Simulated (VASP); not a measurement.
Wanted: the native input for a VASP 6.6.1 run.

```yaml
Task: relaxation of cell and atoms
Functional: PBE
Potentials_or_basis: VASP PAW PBE potentials, release 64 (Cs_sv, Tl_d, S)
Cutoff: 600 eV
k_mesh: 3 × 3 × 4
Occupations: gaussian, width 0.1 eV
Spin: no spin polarisation
Dipole_correction: no
Further_INCAR_settings: ALGO = Normal; EDIFF = 1e-06; IBRION = 2; EDIFFG = -0.04; NSW = 90; ISIF = 3
```

The structure of Cs3TlS2 lies in POSCAR:

```
Cs3TlS2
1.0
    6.3456695400      0.0000000000      0.0000000000
   -3.1728347700      5.4955110200      0.0000000000
    0.0000000000      0.0000000000      6.4952182800
Cs Tl S
3 1 2
Direct
    0.3333333300      0.6666666700      0.0000000000
    0.6666666700      0.3333333300      0.0000000000
    0.0000000000      0.0000000000      0.5000000000
    0.0000000000      0.0000000000      0.0000000000
    0.3333333300      0.6666666700      0.5000000000
    0.6666666700      0.3333333300      0.5000000000
```

The cell was generated, and may not be a known phase.

One way to write it, as run:

INCAR

```
  PREC = Accurate
  ENCUT = 600
  EDIFF = 1E-6
  ISMEAR = 0
  SIGMA = 0.1
  LREAL = F
  LASPH = T
  NELM = 80
  ALGO = Normal
  ISIF = 3
  LWAVE = F
  LCHARG = F
  GGA = PE
  IBRION = 2
  NSW = 90
  EDIFFG = -0.04
```

KPOINTS

```
regular mesh
0
Gamma
  3 3 4
```

Potentials or basis: VASP PAW PBE potentials, release 64 (Cs_sv, Tl_d, S).

The run is started by

```console
$ cat potpaw_PBE.64/Cs_sv/POTCAR potpaw_PBE.64/Tl_d/POTCAR potpaw_PBE.64/S/POTCAR > POTCAR
$ mpirun -np 1 vasp_std > vasp.out
```

It gave:

```json
{
 "Relaxed volume": "46.35 Å³/atom",
 "Relaxed cell": "a = 6.827 Å, b = 6.827 Å, c = 6.891 Å, α = 90.00°, β = 90.00°, γ = 120.00°",
 "Space group after relaxing (to 0.1 Å)": "P6/mmm (No. 191)",
 "Energy gained by relaxing": "70.9 meV/atom",
 "Ionic steps": "7",
 "Pressure after relaxing": "0.0 GPa",
 "Band gap on the k mesh": "zero (bands 26 and 27 overlap by 0.24 eV)"
}
```

Caveat: the k points lie up to 0.35 Å⁻¹ apart in the final cell; the volume moved by over 15 % at a fixed basis, so the end points are rough; spin-orbit coupling is left out, which moves the levels of the heavy elements.

It took 9 min on 1 thread of Intel(R) Xeon(R) Platinum 8259CL CPU @ 2.50GHz (Skylake/Cascade Lake), with other jobs on the host, peak memory 0.47 GiB.
